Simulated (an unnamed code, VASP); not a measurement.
One calculation of LiCl2, two programs

```
CELL_PARAMETERS angstrom
4.99194 0.00000 0.00000
0.00000 4.99194 0.00000
0.00000 0.00000 12.30928
ATOMIC_POSITIONS crystal
Li 0.50000 0.50000 0.00000
Li 0.50000 0.50000 0.50000
Cl 0.24943 0.00000 0.00000
Cl 0.75057 0.00000 0.00000
Cl 0.00000 0.24943 0.50000
Cl 0.00000 0.75057 0.50000
```

Alike in both runs: functional PBE; k mesh 8 × 8 × 4; occupations gaussian, width 0.1 eV; no spin polarisation.

The unnamed code relaxed the structure, and its values are those at the end. VASP's run is a single point on that final structure, the one shown.

|  | VASP | unnamed code |
| --- | --- | --- |
| version | VASP 6.6.1 | unnamed code |
| potentials or method | VASP PAW PBE potentials, release 64 (Li_sv, Cl) | scalar-relativistic, plane waves, PAW |
| plane-wave cutoff (eV) | 750 | 420 |
| valence electrons in the cell | 34 | 34 |

|  | VASP | unnamed code | unnamed code less VASP |
| --- | --- | --- | --- |
| gap on the k mesh at the Fermi level (eV) | none | none | - |
| pressure (GPa) | 0.0 | 0.0 | +0.02 |

A gap of «none» marks a metal or a gap that the smearing closes. The unnamed code's warnings: xc potential rough in thin density.

Cost of the runs:

- unnamed code: 47 s of wall time on 1 thread of an AMD EPYC 7R43 (Zen 3), started by `dft run input.yaml --threads 1 --pin off --max-ram 2560MiB --backend cpu --events-out ev --progress --plain --runs-dir out`.

Each run was timed once on a shared host, so it is rough. The unnamed code's time covers its whole relaxation, of 2 steps. The unnamed code was a development build.
